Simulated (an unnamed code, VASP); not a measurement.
One calculation of Cu, two programs

The input POSCAR:

```
Cu
1.0
    0.0000000000      1.8148741491      1.8148741491
    1.8148741491      0.0000000000      1.8148741491
    1.8148741491      1.8148741491      0.0000000000
Cu
1
Direct
    0.0000000000      0.0000000000      0.0000000000
```

INCAR.step1

```
ALGO = Normal ; EDIFF = 1E-5
ENCUT = 520 ; GGA = PE
ISIF = 2 ; ISMEAR = 0
KPAR = 4 ; LASPH = T
LCHARG = F ; LREAL = F
LWAVE = T ; NBANDS = 12
NELM = 100 ; PREC = Accurate
SIGMA = 0.1
```

Contents of INCAR.step2:

```
ALGO = Normal ; EDIFF = 1E-6
ENCUT = 520 ; GGA = PE
HFSCREEN = 0.2079 ; ISIF = 2
ISMEAR = 0 ; ISTART = 1
KPAR = 4 ; LASPH = T
LCHARG = F ; LHFCALC = T
LREAL = F ; LWAVE = F
NBANDS = 12 ; NELM = 100
PREC = Accurate ; PRECFOCK = Normal
SIGMA = 0.1
```

Contents of KPOINTS:

```
k-points
0
Gamma
  12 12 12
```

Input for the unnamed code:

```yaml
crystal:
  lattice:
    - [0.0, 1.8148741491, 1.8148741491]
    - [1.8148741491, 0.0, 1.8148741491]
    - [1.8148741491, 1.8148741491, 0.0]
  atoms:
    - { symbol: Cu, position: [0.0, 0.0, 0.0] }
basis:
  ecutwfc: 420
kpoints:
  mp_grid: { grid: [12, 12, 12] }
  band_path:
    path:
      - [[0.0, 0.0, 0.0], [0.5, 0.0, 0.5], [0.625, 0.25, 0.625]]
      - [[0.375, 0.375, 0.75], [0.0, 0.0, 0.0], [0.5, 0.5, 0.5], [0.5, 0.25, 0.75], [0.5, 0.0, 0.5]]
    npoints: 4
hamiltonian:
  xc: hse06
scf:
  occupations: { method: gaussian, width: 0.1 }
output:
  forces: true
  stress: true
  eigenvalues: true
  populations: true
  dos: { projected: true, de: 0.02 }
  bader: false
  write_density: true
  write_potential: true
  elf: true
  volumetric_format: npy
```

Alike in both runs: task single point; functional HSE06; k mesh 12 × 12 × 12; occupations gaussian, width 0.1 eV; no spin polarisation.

|  | VASP | unnamed code |
| --- | --- | --- |
| version | VASP 6.6.1 | unnamed code |
| potentials or method | VASP PAW PBE potentials, release 64 (Cu) | scalar-relativistic, plane waves, PAW |
| plane-wave cutoff (eV) | 520 | 420 |
| valence electrons in the cell | 11 | 19 |

```tsv
	VASP	unnamed code	unnamed code less VASP
gap on the k mesh at the Fermi level (eV)	none	none	-
pressure (GPa)	0.1	0.1	-0.03
```

A gap of «none» marks a metal or a gap that the smearing closes. VASP's potentials hold 11 valence electrons a cell and the unnamed code's 19, so a difference there can come from the potentials and not from the codes. The unnamed code's warnings: filled band counts differ across k points, stress exchange threshold loose, stress scf threshold loose.

Run times:

|  | unnamed code | VASP |
| --- | --- | --- |
| wall time | 281 s | not given |
| run on | 2 threads | 4 cores (one MPI rank each) |
| processor | Intel Xeon Platinum 8488C (Sapphire Rapids) | Intel Xeon Platinum 8259CL (Skylake/Cascade Lake) |
| launch command | `dft run input.yaml --threads 2 --pin off --max-ram 5120MiB --backend cpu --events-out ev --progress --plain --runs-dir out` | `mpirun -np 4 vasp_std > vasp.out` |

Each time is that of a single run on a shared host, so it is rough. A run may also have computed things that aren't shown. The unnamed code was a development build. These times show the scale of the cost.
